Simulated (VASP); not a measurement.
# P in VASP: notebook

The runs below take P through relaxation of cell and atoms, with PBE, PBEsol, LDA.

Program: VASP 6.6.1. These are calculated values, not measurements. Logs are shortened: lines on timing, memory, paths and dates and some standing lists are left out, and cuts for length are marked.

### Step 1. The cell of the first run

The cell holds a slab with vacuum, 4 atoms: a = 4.383 Å, b = 3.164 Å, c = 19.000 Å, α = 90.00°, β = 90.00°, γ = 90.00°.

### Step 2. Relaxation of cell and atoms, PBE

The input, INCAR:

```
ALGO = Normal
DIPOL = 0.5 0.5 0.500
EDIFF = 1E-7
EDIFFG = -0.005
ENCUT = 500
GGA = PE
GGA_COMPAT = F
IBRION = 2
IDIPOL = 3
ISIF = 3
ISMEAR = -1
LASPH = T
LATTICE_CONSTRAINTS = .TRUE. .TRUE. .FALSE.
LCHARG = F
LDIPOL = T
LREAL = F
LWAVE = F
NELM = 120
NELMDL = -8
NELMIN = 4
NSW = 80
PREC = Accurate
SIGMA = 0.02
```

The input, KPOINTS:

```
k-points
0
Gamma
  6 8 1
```

The input, POSCAR:

```
P
1.0
    4.3830517000      0.0000000000      0.0000000000
    0.0000000000      3.1643495200      0.0000000000
    0.0000000000      0.0000000000     19.0000000000
P
4
Direct
    0.0900000000      0.0000000000      0.5528891989
    0.4100000000      0.5000000000      0.5528891989
    0.5900000000      0.5000000000      0.4471108011
    0.9100000000      0.0000000000      0.4471108011
```

Potentials or basis: VASP PAW PBE potentials, release 64 (P).

Run with:

```sh
$ cat potpaw_PBE.64/P/POTCAR > POTCAR
$ mpirun -np 1 vasp_std > vasp.out
```

OUTCAR:

```text
EDIFF = 1E-7
   EDIFFG = -0.005
   ENCUT = 500
   GGA = PE
   IBRION = 2
   ISIF = 3
   ISMEAR = -1
   LASPH = T
   LREAL = F
   NELM = 120
   NELMDL = -8
   NELMIN = 4
   NSW = 80
   PREC = Accurate

 ion  position               nearest neighbor table
   1  0.090  0.000  0.553-   2 2.11   2 2.11   4 2.16
   2  0.410  0.500  0.553-   1 2.11   1 2.11   3 2.16
   3  0.590  0.500  0.447-   4 2.11   4 2.11   2 2.16
   4  0.910  0.000  0.447-   3 2.11   3 2.11   1 2.16

  LATTYP: Found a simple orthorhombic cell.
 ALAT       =     3.1643495200
 B/A-ratio  =     1.3851351351
 C/A-ratio  =     6.0043935981

  Lattice vectors:

 A1 = (   0.0000000000,  -3.1643495200,   0.0000000000)
 A2 = (   4.3830517000,   0.0000000000,   0.0000000000)
 A3 = (   0.0000000000,   0.0000000000,  19.0000000000)

Analysis of symmetry for initial positions (statically):
=====================================================================
 Subroutine PRICEL returns:
 Original cell was already a primitive cell.

 Routine SETGRP: Setting up the symmetry group for a
 simple orthorhombic supercell.

 Subroutine GETGRP returns: Found  8 space group operations
 (whereof  4 operations were pure point group operations)
 out of a pool of  8 trial point group operations.

The static configuration has the point symmetry C_2h.
 The point group associated with its full space group is D_2h.

Analysis of symmetry for dynamics (positions and initial velocities):
=====================================================================
 Subroutine PRICEL returns:
 Original cell was already a primitive cell.

 Routine SETGRP: Setting up the symmetry group for a
 simple orthorhombic supercell.

 Subroutine GETGRP returns: Found  8 space group operations
 (whereof  4 operations were pure point group operations)
 out of a pool of  8 trial point group operations.

The dynamic configuration has the point symmetry C_2h.
 The point group associated with its full space group is D_2h.

 Subroutine INISYM returns: Found  8 space group operations
 (whereof  4 operations are pure point group operations),
 and found     1 'primitive' translations

----------------------------------------------------------------------------------------

[... 141 lines left out ...]

------------------------ aborting loop because EDIFF is reached ----------------------------------------

  FORCE on cell =-STRESS in cart. coord.  units (eV):
  Direction    XX          YY          ZZ          XY          YZ          ZX
  --------------------------------------------------------------------------------------
  -------------------------------------------------------------------------------------
  Total        6.3765446      7.6782037      4.1370171      0.0000000      0.0000000      0.0000000
  in kB       38.7687090     46.6826576     25.1526214      0.0000000      0.0000000      0.0000000
  external PRESSURE =      36.8679960 kB  Pullay stress =       0.0000000 kB
[... 57 lines left out ...]
  FREE ENERGIE OF THE ION-ELECTRON SYSTEM (eV)
  ---------------------------------------------------
  free  energy   TOTEN  =       -21.1543076328 eV

  energy  without entropy=      -21.1543076328  energy(sigma->0) =      -21.15430763

 dipolmoment           0.000000      0.000000     -0.000000 electrons x Angstroem

--------------------------------------- Ionic step        3  -------------------------------------------

 number of electron      20.0000001 magnetization

------------------------ aborting loop because EDIFF is reached ----------------------------------------
[... 27 lines left out ...]
  FREE ENERGIE OF THE ION-ELECTRON SYSTEM (eV)
  ---------------------------------------------------
  free  energy   TOTEN  =       -21.4273835237 eV

  energy  without entropy=      -21.4273835237  energy(sigma->0) =      -21.42738352

[... ionic steps 4 to 15 ...]

--------------------------------------- Ionic step       16  -------------------------------------------

 number of electron      20.0000004 magnetization

------------------------ aborting loop because EDIFF is reached ----------------------------------------
[... 71 lines left out ...]
--------------------------------------- Ionic step       18  -------------------------------------------

 number of electron      20.0000004 magnetization

 dipolmoment           0.000000      0.000000      0.000000 electrons x Angstroem

 Free energy of the ion-electron system (eV)
  ---------------------------------------------------
  ext. energy  EPLUGINS =         0.00000000
  ---------------------------------------------------
  free energy    TOTEN  =       -21.46659739 eV

  energy without entropy =      -21.46659739  energy(sigma->0) =      -21.46659739

 E-fermi :  -1.7219     XC(G=0):  -3.2012

 val. band max:       -2.1352817748   @ k =   0.0000   0.0000   0.0000
 cond. band min:      -1.2084397260   @ k =   0.0000   0.0000   0.0000
 fundamental gap:      0.9268420487
 Fermi energy:        -1.7219361334

 k-point     1 :       0.0000    0.0000    0.0000
  band No.  band energies     occupation
      1     -17.0723      2.00000
      2     -14.6050      2.00000
      3     -11.3008      2.00000
      4      -7.7813      2.00000
      5      -6.8321      2.00000
      6      -6.6201      2.00000
      7      -5.4448      2.00000
      8      -3.8606      2.00000
      9      -3.7742      2.00000
     10      -2.1353      2.00000
     11      -1.2084      0.00000
     12      -0.4805      0.00000
     13       0.5567      0.00000
     14       1.1799      0.00000
[... 311 lines left out ...]
      3     -11.9323      2.00000
      4     -11.9323      2.00000
      5      -7.0449      2.00000
      6      -7.0449      2.00000
      7      -6.6972      2.00000
      8      -6.6972      2.00000
      9      -3.2382      2.00000
     10      -3.2382      2.00000
     11       0.2747      0.00000
     12       0.2747      0.00000
     13       1.6987      0.00000
     14       1.6987      0.00000

------------------------ aborting loop because EDIFF is reached ----------------------------------------

 vacuum level on the upper side and lower side of the slab       (xc-potential included)        -0.055        -0.055

  FORCE on cell =-STRESS in cart. coord.  units (eV):
  Direction    XX          YY          ZZ          XY          YZ          ZX
  --------------------------------------------------------------------------------------
  -------------------------------------------------------------------------------------
  Total       -0.0027583      0.0024616     -0.0159635      0.0000000      0.0000000      0.0000000
  in kB       -0.0152474      0.0136070     -0.0882426      0.0000000      0.0000000      0.0000000
  external PRESSURE =      -0.0299610 kB  Pullay stress =       0.0000000 kB
[... 19 lines left out ...]
  FREE ENERGIE OF THE ION-ELECTRON SYSTEM (eV)
  ---------------------------------------------------
  free  energy   TOTEN  =       -21.4665973868 eV

  energy  without entropy=      -21.4665973868  energy(sigma->0) =      -21.46659739

 reached required accuracy - stopping structural energy minimisation

 vacuum level on the upper side and lower side of the slab         2.844         2.844
```

OSZICAR:

```text
N       E                     dE             d eps       ncg     rms          rms(c)
DAV:   1     0.142614428633E+03    0.14261E+03   -0.65539E+03   560   0.994E+02
DAV:   2    -0.504880330663E+01   -0.14766E+03   -0.14031E+03   876   0.181E+02
DAV:   3    -0.210177497481E+02   -0.15969E+02   -0.15880E+02   722   0.722E+01
[... 213 lines left out ...]
DAV:   1    -0.214665985811E+02   -0.43167E-05   -0.22036E-04   650   0.903E-02    0.146E-02
DAV:   2    -0.214665985495E+02    0.31575E-07   -0.15877E-05   764   0.274E-02    0.609E-03
DAV:   3    -0.214665978909E+02    0.65860E-06   -0.79946E-07   770   0.623E-03    0.391E-03
DAV:   4    -0.214665974500E+02    0.44085E-06   -0.65449E-07   650   0.511E-03    0.604E-04
DAV:   5    -0.214665973868E+02    0.63254E-07   -0.72235E-08   316   0.195E-03
  18 F= -.21466597E+02 E0= -.21466597E+02  d E =-.303190E-05
```

Run time: 8.9 min. Hardware: 1 thread of Intel Xeon Platinum 8559C (Emerald Rapids), shared host; peak memory 0.33 GiB.

What came out:

- Free energy: -21.4666 eV
- Relaxed cell: a = 4.622 Å, b = 3.301 Å, c = 19.000 Å, α = 90.00°, β = 90.00°, γ = 90.00°
- Space group after relaxing (to 0.1 Å): Pmna (No. 53)
- Energy gained by relaxing: 102.4 meV/atom
- Ionic steps: 18
- Band gap on the k mesh: 0.93 eV

Step by step:
| step | energy change (eV) | largest force (eV/Å) | pressure (GPa) | volume (Å³) |
| --- | --- | --- | --- | --- |
| 1 | 0.0000 | 1.4932 | 3.69 | 263.52 |
| 2 | -0.0972 | 1.2091 | -1.65 | 310.07 |
| 3 | -0.3702 | 0.6563 | 0.30 | 286.37 |
| 4 | -0.3703 | 0.6511 | 0.35 | 285.91 |
| 5 | -0.4068 | 0.0206 | -0.02 | 287.39 |
| 6 | -0.4068 | 0.0085 | -0.02 | 287.43 |
| 7 | -0.4080 | 0.0140 | 0.02 | 287.08 |
| 8 | -0.4081 | 0.0190 | 0.05 | 286.89 |
| 9 | -0.4086 | 0.0454 | 0.00 | 287.83 |
| 10 | -0.4087 | 0.0657 | -0.04 | 288.52 |
| 11 | -0.4090 | 0.0511 | -0.04 | 288.87 |
| 12 | -0.4094 | 0.0249 | -0.03 | 289.58 |
| 13 | -0.4091 | 0.0485 | -0.02 | 290.98 |
| 14 | -0.4094 | 0.0180 | -0.03 | 289.98 |
| 15 | -0.4094 | 0.0093 | -0.01 | 289.87 |
| 16 | -0.4095 | 0.0052 | 0.00 | 289.81 |
| 17 | -0.4095 | 0.0037 | 0.00 | 289.78 |
| 18 | -0.4095 | 0.0017 | 0.00 | 289.84 |

Final structure:
```
CELL_PARAMETERS angstrom
4.62187 0.00000 0.00000
0.00000 3.30057 0.00000
0.00000 0.00000 19.00000
ATOMIC_POSITIONS crystal
P 0.08909 0.00000 0.55531
P 0.41091 0.50000 0.55531
P 0.58909 0.50000 0.44469
P 0.91091 0.00000 0.44469
```

Caveat: the relaxation moved the vacuum too, so the length across it says nothing of the material.

### Step 3. Relaxation of cell and atoms, PBEsol

This run uses another cell than the first one.

The input, INCAR:

```
ALGO = Normal ; DIPOL = 0.5 0.5 0.341
EDIFF = 1E-7 ; EDIFFG = -0.005
ENCUT = 500 ; GGA = PS
GGA_COMPAT = F ; IBRION = 2
IDIPOL = 3 ; ISIF = 3
ISMEAR = -1 ; LASPH = T
LATTICE_CONSTRAINTS = .TRUE. .TRUE. .FALSE. ; LCHARG = F
LDIPOL = T ; LREAL = F
LWAVE = F ; NELM = 120
NELMDL = -8 ; NELMIN = 4
NSW = 80 ; PREC = Accurate
SIGMA = 0.02
```

KPOINTS is that of step 2.

The input, POSCAR:

```
P
1.0
    4.6269987516      0.0000000000      0.0000000000
    0.0000000000      3.3037716467      0.0000000000
    0.0000000000      0.0000000000     27.8195791164
P
4
Direct
    0.0889205823      0.0000000000      0.3793418306
    0.4110794177      0.5000000000      0.3793418306
    0.5889205823      0.5000000000      0.3036303999
    0.9110794177      0.0000000000      0.3036303999
```

Potentials or basis: VASP PAW PBE potentials, release 64 (P).

Run with:

```sh
$ cat potpaw_PBE.64/P/POTCAR > POTCAR
$ mpirun -np 1 vasp_std > vasp.out
```

Run time: 13 min. Hardware: 1 thread of Intel Xeon Platinum 8559C (Emerald Rapids), shared host; peak memory 0.49 GiB.

Results (log left out):

| Property | Result |
| --- | --- |
| Free energy | -22.8410 eV |
| Relaxed cell | a = 4.437 Å, b = 3.284 Å, c = 27.820 Å, α = 90.00°, β = 90.00°, γ = 90.00° |
| Space group after relaxing (to 0.1 Å) | Pmna (No. 53) |
| Energy gained by relaxing | 7.3 meV/atom |
| Ionic steps | 11 |
| Band gap on the k mesh | 0.73 eV |

The path:
| step | energy change (eV) | largest force (eV/Å) | pressure (GPa) | volume (Å³) |
| --- | --- | --- | --- | --- |
| 1 | 0.0000 | 0.1594 | -0.43 | 425.27 |
| 2 | -0.0116 | 0.3182 | 0.21 | 411.21 |
| 3 | -0.0169 | 0.1901 | -0.03 | 416.14 |
| 4 | -0.0213 | 0.0636 | 0.01 | 414.24 |
| 5 | -0.0217 | 0.0786 | 0.02 | 413.49 |
| 6 | -0.0247 | 0.0701 | 0.02 | 411.77 |
| 7 | -0.0286 | 0.0501 | 0.01 | 406.56 |
| 8 | -0.0291 | 0.0162 | -0.01 | 405.43 |
| 9 | -0.0291 | 0.0057 | -0.01 | 405.64 |
| 10 | -0.0291 | 0.0130 | 0.01 | 405.14 |
| 11 | -0.0291 | 0.0012 | 0.00 | 405.46 |

Final structure:
```
CELL_PARAMETERS angstrom
4.43737 0.00000 0.00000
0.00000 3.28450 0.00000
0.00000 0.00000 27.81958
ATOMIC_POSITIONS crystal
P 0.08280 0.00000 0.37944
P 0.41720 0.50000 0.37944
P 0.58280 0.50000 0.30353
P 0.91720 0.00000 0.30353
```

Levels at points of the mesh, in eV from the valence-band top:
```csv
k point,band 8,band 9,band 10,band 11,band 12,band 13
"(0.00, 0.00, 0.00)",-1.90,-1.74,0.00,0.73,1.50,2.73
"(0.50, 0.00, 0.00)",-2.56,-1.07,-1.07,2.10,2.10,3.50
"(0.00, 0.50, 0.00)",-2.77,-2.07,-2.07,1.23,1.23,1.90
"(0.50, 0.50, 0.00)",-4.92,-1.30,-1.30,2.38,2.38,4.23
```

Caveat: the relaxation moved the vacuum too, so the length across it says nothing of the material; the PAW data sets were made with another functional, which shifts forces and pressure a little.

### Step 4. Relaxation of cell and atoms, LDA

This run uses another cell than the first one.

The input, INCAR:

```
SYSTEM = P
PREC     = Accurate       ! precision mode
ENCUT    = 500            ! plane-wave cutoff, eV
EDIFF    = 1E-7           ! SCF threshold, eV
ISMEAR   = -1             ! smearing method
SIGMA    = 0.02           ! smearing width, eV
LREAL    = .False.        ! projectors in reciprocal space
LASPH    = .True.         ! aspherical terms in the spheres
NELM     = 120            ! most SCF steps
ALGO     = Normal         ! electronic algorithm
ISIF     = 3              ! what is computed and relaxed
LWAVE    = .False.        ! write WAVECAR
LCHARG   = .False.        ! write CHGCAR
LDIPOL   = .True.       
IDIPOL   = 3            
DIPOL    = 0.5 0.5 0.341
IBRION   = 2              ! ionic algorithm
NSW      = 80             ! ionic steps
EDIFFG   = -0.005         ! ionic threshold
GGA_COMPAT= .False.      
NELMIN   = 4            
NELMDL   = -8           
LATTICE_CONSTRAINTS= .TRUE. .TRUE. .FALSE.
```

The input, KPOINTS:

```
Automatic mesh
0
Gamma
  6 8 1
  0 0 0
```

POSCAR is that of step 3.

Potentials or basis: VASP PAW LDA potentials, release 64 (P).

Run with:

```sh
$ cat potpaw_LDA.64/P/POTCAR > POTCAR
$ mpirun -np 1 vasp_std > vasp.out
```

Run time: 14 min. Hardware: 1 thread of Intel Xeon Platinum 8559C (Emerald Rapids), shared host; peak memory 0.39 GiB.

It converged, with:

```
Free energy                           : -23.7583 eV
Relaxed cell                          : a = 4.363 Å, b = 3.271 Å, c = 27.820 Å, α = 90.00°, β = 90.00°, γ = 90.00°
Space group after relaxing (to 0.1 Å) : Pmna (No. 53)
Energy gained by relaxing             : 16.9 meV/atom
Ionic steps                           : 12
Band gap on the k mesh                : 0.60 eV
```

The path:
| step | energy change (eV) | largest force (eV/Å) | pressure (GPa) | volume (Å³) |
| --- | --- | --- | --- | --- |
| 1 | 0.0000 | 0.2944 | -0.72 | 425.27 |
| 2 | -0.0252 | 0.5545 | 0.42 | 402.01 |
| 3 | -0.0456 | 0.2718 | -0.07 | 411.00 |
| 4 | -0.0544 | 0.0770 | -0.01 | 408.42 |
| 5 | -0.0550 | 0.0930 | 0.02 | 407.51 |
| 6 | -0.0597 | 0.0912 | 0.02 | 405.47 |
| 7 | -0.0659 | 0.0959 | 0.04 | 400.03 |
| 8 | -0.0661 | 0.0991 | 0.04 | 398.73 |
| 9 | -0.0672 | 0.0575 | -0.06 | 397.41 |
| 10 | -0.0675 | 0.0196 | -0.03 | 397.81 |
| 11 | -0.0673 | 0.0319 | 0.04 | 395.81 |
| 12 | -0.0677 | 0.0012 | 0.00 | 397.00 |

Final structure:
```xyz
4
Lattice="4.3632 0.0000 0.0000 0.0000 3.2707 0.0000 0.0000 0.0000 27.8196" Properties=species:S:1:pos:R:3 pbc="T T T"
P     0.3548    0.0000   10.5531
P     1.8268    1.6353   10.5531
P     2.5364    1.6353    8.4469
P     4.0083    0.0000    8.4469
```

Levels at points of the mesh, in eV from the valence-band top:
| k point | band 6 | band 7 | band 8 | band 9 | band 10 | band 11 | band 12 | band 13 | band 14 |
| --- | --- | --- | --- | --- | --- | --- | --- | --- | --- |
| (0.00, 0.00, 0.00) | -4.41 | -3.60 | -2.03 | -1.83 | 0.00 | 0.60 | 1.43 | 2.70 | 3.51 |
| (0.50, 0.00, 0.00) | -3.24 | -2.65 | -2.65 | -1.02 | -1.02 | 2.07 | 2.07 | 3.41 | 3.41 |
| (0.00, 0.50, 0.00) | -4.91 | -2.81 | -2.81 | -2.11 | -2.11 | 1.22 | 1.22 | 1.79 | 1.79 |
| (0.50, 0.50, 0.00) | -5.18 | -5.05 | -5.05 | -1.38 | -1.38 | 2.32 | 2.32 | 4.38 | 4.38 |

Caveat: the relaxation moved the vacuum too, so the length across it says nothing of the material.

### Step 5. Summary

```tsv
level	potentials or basis	cell	gap on the mesh (eV)	relaxed volume (Å³/atom)
PBE	VASP PAW PBE potentials, release 64 (P)	relaxed from a = 4.383, b = 3.164, c = 19.000 Å, 4 atoms, atomic positions A	0.93	72.46
PBEsol	VASP PAW PBE potentials, release 64 (P)	relaxed from a = 4.627, b = 3.304, c = 27.820 Å, 4 atoms, atomic positions B	0.73	101.36
LDA	VASP PAW LDA potentials, release 64 (P)	relaxed from a = 4.627, b = 3.304, c = 27.820 Å, 4 atoms, atomic positions B	0.60	99.25
```

Alike in all rows: task relaxation of cell and atoms; no spin polarisation; k mesh 6 × 8 × 1; cutoff (eV) 500; smearing fermi-dirac 0.02 eV.

Caveats: the relaxation moved the vacuum too, so the length across it says nothing of the material; the PAW data sets were made with another functional, which shifts forces and pressure a little (at least some runs).

Total energies depend on the potentials used, so only differences within one code and one set of settings carry meaning.
